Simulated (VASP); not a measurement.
Wanted: the native input for a VASP 6.6.1 run.

- Task: single point
- Functional: r2SCAN
- Dispersion: rVV10
- Potentials or basis: VASP PAW PBE potentials, release 64 (Sc_sv, Al, H)
- Cutoff: 520 eV
- k mesh: 6 × 6 × 6
- Occupations: fermi-dirac, width 0.03 eV
- Spin: no spin polarisation
- Dipole correction: no
- Further INCAR settings: ALGO = Normal; EDIFF = 1e-06; NBANDS = 20

ScAlH6:

```
CELL_PARAMETERS angstrom
2.98261 1.72201 1.90169
-2.98261 1.72201 1.90169
0.00000 -3.44402 1.90169
ATOMIC_POSITIONS crystal
Sc 0.50000 0.50000 0.50000
Al 0.00000 0.00000 0.00000
H 0.94088 0.31706 0.31706
H 0.31706 0.94088 0.31706
H 0.31706 0.31706 0.94088
H 0.05912 0.68294 0.68294
H 0.68294 0.05912 0.68294
H 0.68294 0.68294 0.05912
```

One way to write it, as run:

POSCAR

```
ScAlH6
1.0
    2.9826108635      1.7220111849      1.9016883137
   -2.9826108635      1.7220111849      1.9016883137
    0.0000000000     -3.4440223698      1.9016883137
Sc Al H
1 1 6
Direct
    0.5000000000      0.5000000000      0.5000000000
    0.0000000000      0.0000000000      0.0000000000
    0.9408784203      0.3170569831      0.3170569831
    0.3170569831      0.9408784203      0.3170569831
    0.3170569831      0.3170569831      0.9408784203
    0.0591215797      0.6829430169      0.6829430169
    0.6829430169      0.0591215797      0.6829430169
    0.6829430169      0.6829430169      0.0591215797
```

INCAR.step1

```
PREC = Accurate
ENCUT = 520
ISMEAR = -1
SIGMA = 0.03
LREAL = False
LASPH = True
NELM = 60
NBANDS = 20
GGA = PE
ALGO = Normal
EDIFF = 1E-4
LWAVE = True
LCHARG = False
```

INCAR.step2

```
PREC = Accurate
ENCUT = 520
EDIFF = 1E-6
ISMEAR = -1
SIGMA = 0.03
LREAL = False
LASPH = True
NELM = 60
ALGO = Normal
ISIF = 2
LWAVE = False
LCHARG = True
METAGGA = R2SCAN
LMIXTAU = True
LUSE_VDW = True
IVDW_NL = 2
BPARAM = 11.95
CPARAM = 0.0093
LELF = True
LVHAR = True
NBANDS = 20
ISTART = 1
```

KPOINTS

```
Automatic mesh
0
Gamma
  6 6 6
```

Potentials or basis: VASP PAW PBE potentials, release 64 (Sc_sv, Al, H).

The run is started by

```bash
$ cat potpaw_PBE.64/Sc_sv/POTCAR potpaw_PBE.64/Al/POTCAR potpaw_PBE.64/H/POTCAR > POTCAR
$ cp INCAR.step1 INCAR
$ mpirun -np 1 vasp_std > vasp.out
$ cp INCAR.step2 INCAR
$ mpirun -np 1 vasp_std > vasp.out
```

Results of the run:

* Pressure: 0.0 GPa
* Largest force: 0.021 eV/Å
* Band gap on the k mesh: 1.63 eV (least direct gap 2.29 eV)

Caveat: the PAW data sets were made with another functional, which shifts forces and pressure a little.

Run time: 3.1 min on 1 thread of Intel(R) Xeon(R) 6975P-C (Granite Rapids), with other jobs on the host, peak memory 0.3 GiB.
